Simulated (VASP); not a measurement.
Write the native input for VASP 6.6.1 that does the following.

```
Task                   : single point
Functional             : PBE
Potentials or basis    : VASP PAW PBE potentials, release 64 (Pt)
Cutoff                 : 500 eV
k mesh                 : 9 × 9 × 9
Occupations            : gaussian, width 0.1 eV
Spin                   : no spin polarisation
Dipole correction      : no
Further INCAR settings : ALGO = Normal; EDIFF = 1e-06; NBANDS = 11
```

The structure of Pt lies in POSCAR:

```
Pt
1.0
    2.6257217086      0.0000000000      0.0000000000
    0.0000000000      2.6257217086      0.0000000000
    0.0000000000      0.0000000000      2.6257217086
Pt
1
Direct
    0.0000000000      0.0000000000      0.0000000000
```

This isn't the form of Pt at room conditions, which is fcc.

One way to write it, as run:

INCAR

```
ALGO     = Normal         # electronic algorithm
EDIFF    = 1E-6           # SCF threshold, eV
ENCUT    = 500            # plane-wave cutoff, eV
GGA      = PE             # functional
GGA_COMPAT= F            
ISIF     = 2              # what is computed and relaxed
ISMEAR   = 0              # smearing method
LASPH    = T              # aspherical terms in the spheres
LCHARG   = F              # write CHGCAR
LREAL    = F              # projectors in reciprocal space
LWAVE    = F              # write WAVECAR
NBANDS   = 11             # bands
NELM     = 120            # most SCF steps
PREC     = Accurate       # precision mode
SIGMA    = 0.1            # smearing width, eV
```

KPOINTS

```
k-points
0
Gamma
  9 9 9
```

Potentials or basis: VASP PAW PBE potentials, release 64 (Pt).

The run is started by

```sh
$ cat potpaw_PBE.64/Pt/POTCAR > POTCAR
$ mpirun -np 1 vasp_std > vasp.out
```

Results of the run:

```
Pressure               : -0.4 GPa
Band gap on the k mesh : zero (bands 5 and 6 overlap by 2.63 eV)
```

Caveat: spin-orbit coupling is left out, which moves the levels of the heavy elements.

Run time: 3.6 s on 1 thread of Intel Xeon 8481C (shared host), peak memory 0.13 GiB.
